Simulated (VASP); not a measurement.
# Si2BiTe5 (P-62m) in VASP: single point with PBE

Aim: the single point of Si2BiTe5 with PBE.

All numbers are computed with VASP 6.6.1; they aren't measurements. Logs are shortened: lines on timing, memory, paths and dates and some standing lists are left out, and cuts for length are marked.

## Step 1: The cell of the first run

Symmetry: P-62m, No. 189, hexagonal system. Conventional cell: a = 6.209 Å, b = 6.209 Å, c = 9.010 Å, α = 90.00°, β = 90.00°, γ = 120.00°. Si (site symmetry -6) has 3 Si at 3.58 Å and 12 Te at 3.86 to 4.85 Å within 4.9 Å. Bi (site symmetry -62m) has 8 Te at 2.98 to 3.23 Å within 3.9 Å. Within 3.9 Å of Te (site symmetry m2m) lie 2 Bi at 2.98 to 3.23 Å and 4 Te at 3.11 Å. Te (site symmetry 3m) has 1 Te at 2.85 Å and 1 Bi at 3.08 Å and 6 Si at 3.86 Å within 3.9 Å.

The cell was generated, and may not be a known phase.

## Step 2: Single point, PBE

File INCAR:

```
SYSTEM = Si2BiTe5
PREC = Accurate
ENCUT = 500
EDIFF = 1E-6
ISMEAR = 0
SIGMA = 0.2
LREAL = .FALSE.
LASPH = .TRUE.
NELM = 120
ALGO = Normal
ISIF = 2
LWAVE = .FALSE.
LCHARG = .TRUE.
GGA = PE
LELF = .TRUE.
LVHAR = .TRUE.
NBANDS = 36
GGA_COMPAT = .FALSE.
```

File KPOINTS:

```
regular mesh
0
G
  3 3 2
  0 0 0
```

File POSCAR:

```
Si2BiTe5
1.0
    6.2092244207     -0.0000000030      0.0000000000
   -3.1046122077      5.3773460876      0.0000000000
    0.0000000000      0.0000000000      9.0104122185
Si Bi Te
2 1 5
Direct
    0.3333333333      0.6666666667      0.5000000000
    0.6666666667      0.3333333333      0.5000000000
    0.0000000000      0.0000000000      0.0000000000
    0.4803524811      0.0000000000      0.0000000000
    0.0000000000      0.4803524811      0.0000000000
    0.5196475189      0.5196475189      0.0000000000
    0.0000000000      0.0000000000      0.6581658822
    0.0000000000      0.0000000000      0.3418341178
```

Potentials or basis: VASP PAW PBE potentials, release 64 (Si, Bi_d, Te).

Started as:

```bash
$ cat potpaw_PBE.64/Si/POTCAR potpaw_PBE.64/Bi_d/POTCAR potpaw_PBE.64/Te/POTCAR > POTCAR
$ mpirun -np 1 vasp_std > vasp.out
```

OUTCAR:

```text
SYSTEM = Si2BiTe5
   PREC = Accurate
   ENCUT = 500
   EDIFF = 1E-6
   ISMEAR = 0
   LREAL = .FALSE.
   LASPH = .TRUE.
   NELM = 120
   ISIF = 2
   GGA = PE

 ion  position               nearest neighbor table
   1  0.333  0.667  0.500-
   2  0.667  0.333  0.500-
   3  0.000  0.000  0.000-   5 2.98   4 2.98   6 2.98   7 3.08   8 3.08   5 3.23   4 3.23   6 3.23

   4  0.480  0.000  0.000-   3 2.98   6 3.11   6 3.11   5 3.11   5 3.11   3 3.23
   5  0.000  0.480  0.000-   3 2.98   6 3.11   4 3.11   6 3.11   4 3.11   3 3.23
   6  0.520  0.520  0.000-   3 2.98   4 3.11   4 3.11   5 3.11   5 3.11   3 3.23
   7  0.000  0.000  0.658-   8 2.85   3 3.08
   8  0.000  0.000  0.342-   7 2.85   3 3.08

  LATTYP: Found a hexagonal cell.
 ALAT       =     6.2092244207
 C/A-ratio  =     1.4511332830

  Lattice vectors:

 A1 = (   6.2092244207,  -0.0000000030,   0.0000000000)
 A2 = (  -3.1046122077,   5.3773460876,   0.0000000000)
 A3 = (   0.0000000000,   0.0000000000,   9.0104122185)

Analysis of symmetry for initial positions (statically):
=====================================================================
 Subroutine PRICEL returns:
 Original cell was already a primitive cell.

 Routine SETGRP: Setting up the symmetry group for a
 hexagonal supercell.

 Subroutine GETGRP returns: Found 12 space group operations
 (whereof 12 operations were pure point group operations)
 out of a pool of 24 trial point group operations.

The static configuration has the point symmetry D_3h.

Analysis of symmetry for dynamics (positions and initial velocities):
=====================================================================
 Subroutine PRICEL returns:
 Original cell was already a primitive cell.

 Routine SETGRP: Setting up the symmetry group for a
 hexagonal supercell.

 Subroutine GETGRP returns: Found 12 space group operations
 (whereof 12 operations were pure point group operations)
 out of a pool of 24 trial point group operations.

The dynamic configuration has the point symmetry D_3h.

 Subroutine INISYM returns: Found 12 space group operations
 (whereof 12 operations are pure point group operations),
 and found     1 'primitive' translations

----------------------------------------------------------------------------------------

                                     Primitive cell

  volume of cell :     300.8500

  direct lattice vectors                    reciprocal lattice vectors
     6.209224421 -0.000000003  0.000000000     0.161050710  0.092982671  0.000000000
    -3.104612208  5.377346088  0.000000000     0.000000000  0.185965341  0.000000000
     0.000000000  0.000000000  9.010412219     0.000000000  0.000000000  0.110982714

  length of vectors
     6.209224421  6.209224421  9.010412219     0.185965341  0.185965341  0.110982714

  position of ions in fractional coordinates (direct lattice)
     0.333333333  0.666666667  0.500000000
     0.666666667  0.333333333  0.500000000
     0.000000000  0.000000000  0.000000000
     0.480352481  0.000000000  0.000000000
     0.000000000  0.480352481  0.000000000
     0.519647519  0.519647519  0.000000000
     0.000000000  0.000000000  0.658165882
     0.000000000  0.000000000  0.341834118

  ion indices of the primitive-cell ions
   primitive index   ion index
                 1           1
                 2           2
                 3           3
                 4           4
                 5           5
                 6           6
                 7           7
                 8           8

----------------------------------------------------------------------------------------

 KPOINTS: regular mesh

Automatic generation of k-mesh.
 Grid dimensions read from file:
 generate k-points for:    3    3    2

 Generating k-lattice:

  Cartesian coordinates                     Fractional coordinates (reciprocal lattice)
     0.053683570  0.030994224  0.000000000     0.333333333  0.000000000  0.000000000
     0.000000000  0.061988447  0.000000000     0.000000000  0.333333333  0.000000000
     0.000000000  0.000000000  0.055491357     0.000000000  0.000000000  0.500000000

  Length of vectors
     0.061988447  0.061988447  0.055491357

  Shift w.r.t. Gamma in fractional coordinates (k-lattice)
     0.000000000  0.000000000  0.000000000

 Subroutine IBZKPT returns following result:
 ===========================================

 Found      6 irreducible k-points:

 Following reciprocal coordinates:
            Coordinates               Weight
  0.000000  0.000000  0.000000      1.000000
  0.333333 -0.000000  0.000000      6.000000
  0.333333  0.333333  0.000000      2.000000
  0.000000  0.000000  0.500000      1.000000
  0.333333 -0.000000  0.500000      6.000000
  0.333333  0.333333  0.500000      2.000000
   k-points           NKPTS =      6   k-points in BZ     NKDIM =      6   number of bands    NBANDS=     36
   number of dos      NEDOS =    301   number of ions     NIONS =      8
   total plane-waves  NPLWV = 161280
   dimension x,y,z NGX =    48 NGY =   48 NGZ =   70
   dimension x,y,z NGXF=    96 NGYF=   96 NGZF=  140
   ions per type =               2   1   5
   NGX,Y,Z   is equivalent  to a cutoff of  12.85, 12.85, 12.92 a.u.
   NGXF,Y,Z  is equivalent  to a cutoff of  25.70, 25.70, 25.83 a.u.
 SYSTEM =  Si2BiTe5
   PREC   = accura    normal or accurate (medium, high low for compatibility)
   ISTART =      0    job   : 0-new  1-cont  2-samecut
   ICHARG =      2    charge: 1-file 2-atom 10-const
   ISPIN  =      1    spin polarized calculation?
   LNONCOLLINEAR =      F non collinear calculations
   LSORBIT =      F    spin-orbit coupling
   LASPH  =      T    aspherical Exc in radial PAW
   ENCUT  =  500.0 eV  36.75 Ry    6.06 a.u.  11.32 11.32 16.43*2*pi/ulx,y,z
   NELM   =    120;   NELMIN=  2; NELMDL= -5     # of ELM steps
   EDIFF  = 0.1E-05   stopping-criterion for ELM
   LREAL  =      F    real-space projection
   EDIFFG = 0.1E-04   stopping-criterion for IOM
   NSW    =      0    number of steps for IOM
   IBRION =     -1    ionic relax: 0-MD 1-quasi-New 2-CG
   NFREE  =      0    steps in history (QN), initial steepest desc. (CG)
   ISIF   =      2    stress and relaxation
   ISYM   =      2    0-nonsym 1-usesym 2-fastsym
   POTIM  = 0.5000    time-step for ionic-motion
   TEBEG  =    0.0;   TEEND  =   0.0 temperature during run
   PSTRESS=    0.0 pullay stress
   NELECT =      53.0000    total number of electrons
   NUPDOWN=      -1.0000    fix difference up-down
   EMIN   =  10.00;   EMAX   =-10.00  energy-range for DOS
   EFERMI =   0.00;   METHOD = LEGACY
   ISMEAR =     0;   SIGMA  =   0.20  broadening in eV -4-tet -1-fermi 0-gaus
   EFERMI_NEDOS =   21; number of points for ismear=-14 and -15
   IALGO  =     38    algorithm
   IMIX   =      4    mixing-type and parameters
     AMIX     =   0.40;   BMIX     =  1.00
     AMIX_MAG =   1.60;   BMIX_MAG =  1.00
  volume/ion in A,a.u.               =      37.61       253.78
  Fermi-wavevector in a.u.,A,eV,Ry     =   0.917734  1.734266 11.459310  0.842236
  Thomas-Fermi vector in A             =   2.042736
   LORBIT       =      0    0 simple, 1 ext, 2 COOP (PROOUT), +10 PAW based schemes
   GGA     = PE    functional components
   LHFCALC =     F    Hartree Fock is set to
   AEXX    =    0.0000 exact exchange contribution
   IVDW    =     0    specifies the selected vdW correction
   LEPSILON=     F    determine dielectric tensor
   LRPA    =     F    only Hartree local field effects (RPA)
 non-spin polarized calculation
 Gauss-broadening in eV      SIGMA  =   0.20
  energy-cutoff  :      500.00
  volume of cell :      300.85
 maximum number of plane-waves:      7724
 NGX is ok and might be reduce to    48

 number of electron      52.9999994 magnetization

 Free energy of the ion-electron system (eV)
  ---------------------------------------------------
  ext. energy  EPLUGINS =         0.00000000
  ---------------------------------------------------
  free energy    TOTEN  =       -23.03378901 eV

  energy without entropy =      -22.83184333  energy(sigma->0) =      -22.93281617

 E-fermi :   3.8111     XC(G=0):  -8.3465

 val. band max:        3.7966529796   @ k =   0.3333  -0.0000   0.5000
 cond. band min:       3.8190914174   @ k =   0.3333  -0.0000   0.0000
 fundamental gap:      0.0224384379
 Fermi energy:         3.8111213115

 k-point     1 :       0.0000    0.0000    0.0000
  band No.  band energies     occupation
      1     -19.2139      2.00000
      2     -19.2105      2.00000
      3     -19.2105      2.00000
      4     -19.1699      2.00000
      5     -19.1699      2.00000
      6      -9.7288      2.00000
[... 28 lines left out ...]
     35       8.2692      0.00000
     36       8.9667      0.00000

 k-point     2 :       0.3333   -0.0000    0.0000
  band No.  band energies     occupation
      1     -19.2135      2.00000
      2     -19.2108      2.00000
      3     -19.2101      2.00000
      4     -19.1702      2.00000
      5     -19.1700      2.00000
      6      -9.1952      2.00000
[... 28 lines left out ...]
     35       6.8219      0.00000
     36       8.3522      0.00000

 k-point     3 :       0.3333    0.3333    0.0000
  band No.  band energies     occupation
      1     -19.2132      2.00000
      2     -19.2105      2.00000
      3     -19.2105      2.00000
      4     -19.1702      2.00000
      5     -19.1702      2.00000
      6      -8.5410      2.00000
[... 28 lines left out ...]
     35       5.8343      0.00000
     36       6.2307      0.00000

 k-point     4 :       0.0000    0.0000    0.5000
  band No.  band energies     occupation
      1     -19.2139      2.00000
      2     -19.2105      2.00000
      3     -19.2105      2.00000
      4     -19.1699      2.00000
      5     -19.1699      2.00000
      6      -9.7120      2.00000
[... 28 lines left out ...]
     35       6.3592      0.00000
     36       8.4993      0.00000

 k-point     5 :       0.3333   -0.0000    0.5000
  band No.  band energies     occupation
      1     -19.2134      2.00000
      2     -19.2108      2.00000
      3     -19.2101      2.00000
      4     -19.1702      2.00000
      5     -19.1700      2.00000
      6      -9.1647      2.00000
[... 28 lines left out ...]
     35       6.1338      0.00000
     36       6.8316      0.00000

 k-point     6 :       0.3333    0.3333    0.5000
  band No.  band energies     occupation
      1     -19.2132      2.00000
      2     -19.2104      2.00000
      3     -19.2104      2.00000
      4     -19.1701      2.00000
      5     -19.1701      2.00000
      6      -8.4056      2.00000
[... 28 lines left out ...]
     35       5.8533      0.00000
     36       5.8594      0.00000

------------------------ aborting loop because EDIFF is reached ----------------------------------------

  FORCE on cell =-STRESS in cart. coord.  units (eV):
  Direction    XX          YY          ZZ          XY          YZ          ZX
  --------------------------------------------------------------------------------------
  -------------------------------------------------------------------------------------
  Total       -0.0288612     -0.0288612     -0.0960188     -0.0000000     -0.0000000      0.0000000
  in kB       -0.1537005     -0.1537005     -0.5113483     -0.0000000     -0.0000000      0.0000000
  external PRESSURE =      -0.2729164 kB  Pullay stress =       0.0000000 kB

 VOLUME and BASIS-vectors are now :
 -----------------------------------------------------------------------------
  energy-cutoff  :      500.00
  volume of cell :      300.85
      direct lattice vectors                 reciprocal lattice vectors
     6.209224421 -0.000000003  0.000000000     0.161050710  0.092982671  0.000000000
    -3.104612208  5.377346088  0.000000000     0.000000000  0.185965341  0.000000000
     0.000000000  0.000000000  9.010412219     0.000000000  0.000000000  0.110982714

 POSITION                                       TOTAL-FORCE (eV/Angst)
 -----------------------------------------------------------------------------------
      0.00000      3.58490      4.50521         0.000000      0.000000      0.000000
      3.10461      1.79245      4.50521         0.000000     -0.000000      0.000000
      0.00000      0.00000      0.00000         0.000000     -0.000000      0.000000
      2.98262     -0.00000      0.00000        -0.003989      0.000000      0.000000
     -1.49131      2.58302      0.00000         0.001994     -0.003454      0.000000
      1.61330      2.79432      0.00000         0.001994      0.003454     -0.000000
      0.00000      0.00000      5.93035         0.000000      0.000000      0.007462
      0.00000      0.00000      3.08007         0.000000      0.000000     -0.007462
 -----------------------------------------------------------------------------------
    total drift:                                0.000001      0.000001     -0.000000

  FREE ENERGIE OF THE ION-ELECTRON SYSTEM (eV)
  ---------------------------------------------------
  free  energy   TOTEN  =       -23.0337890079 eV

  energy  without entropy=      -22.8318433311  energy(sigma->0) =      -22.93281617
```

Wall time 1.8 min (1 thread of Intel Xeon 8481C, shared host); peak memory 0.43 GiB.

Results:

```
Free energy            : -23.0338 eV
Pressure               : 0.0 GPa
Largest force          : 0.007 eV/Å
Band gap on the k mesh : zero (an odd number of electrons rules out a gap without spin polarisation)
```

Forces in eV/Å, atoms in the order of the input:
```
Si   0.000  0.000  0.000
Si   0.000  0.000  0.000
Bi   0.000  0.000  0.000
Te  -0.004  0.000  0.000
Te   0.002 -0.003  0.000
Te   0.002  0.003  0.000
Te   0.000  0.000  0.007
Te   0.000  0.000 -0.007
```

Levels at points of the mesh, in eV from the Fermi level:
| k point | band 23 | band 24 | band 25 | band 26 | band 27 | band 28 | band 29 | band 30 | band 31 | band 32 |
| --- | --- | --- | --- | --- | --- | --- | --- | --- | --- | --- |
| (0.00, 0.00, 0.00) | -1.04 | -0.76 | -0.76 | -0.28 | -0.28 | 0.29 | 0.94 | 1.75 | 2.27 | 2.27 |
| (0.00, 0.00, 0.50) | -0.51 | -0.51 | -0.42 | -0.17 | -0.17 | 1.02 | 1.59 | 1.83 | 2.09 | 2.35 |

Caveat: the k points lie up to 0.39 Å⁻¹ apart, too coarse for converged energies and pressures of a metal; spin-orbit coupling is left out, which moves the levels of the heavy elements; an odd number of electrons without spin polarisation forces a metal; a magnetic or distorted state may lie lower.

The gap in the log of VASP goes by the Fermi energy; the results here count the filled bands.